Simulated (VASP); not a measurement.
Input of a VASP 6.6.1 run:

The input INCAR:

```
SYSTEM = LiY3
PREC = Accurate ; ENCUT = 750
EDIFF = 1E-6 ; ISMEAR = 1
SIGMA = 0.1 ; LREAL = .False.
LASPH = .True. ; NELM = 120
ALGO = Normal ; ISIF = 2
LWAVE = .False. ; LCHARG = .False.
GGA = PE ; NBANDS = 26
GGA_COMPAT = .False.
```

File KPOINTS:

```
regular mesh
0
Gamma
  5 5 5
  0 0 0
```

POSCAR

```
LiY3
1.0
    4.5771288816      0.0000000000      0.0000000000
    0.0000000000      4.5771288816      0.0000000000
    0.0000000000      0.0000000000      4.5771288816
Li Y
1 3
Direct
    0.0000000000      0.0000000000      0.0000000000
    0.5000000000      0.0000000000      0.0000000000
    0.0000000000      0.0000000000      0.5000000000
    0.0000000000      0.5000000000      0.0000000000
```

Potentials or basis: VASP PAW PBE potentials, release 64 (Li_sv, Y_sv).

The run is started by

```console
$ cat potpaw_PBE.64/Li_sv/POTCAR potpaw_PBE.64/Y_sv/POTCAR > POTCAR
$ mpirun -np 1 vasp_std > vasp.out
```

Q: Predict the band gap on the k mesh.

A: Zero (bands 18 and 19 overlap by 1.86 eV).

Q: Estimate the pressure.

A: 19.8 GPa.

Caveat: the cell stands under pressure.

Run time: the PBE single point behind this (4 atoms in its input) took 43 s on one MPI rank of Intel Xeon (Emerald Rapids). The host was shared, so the time is rough.
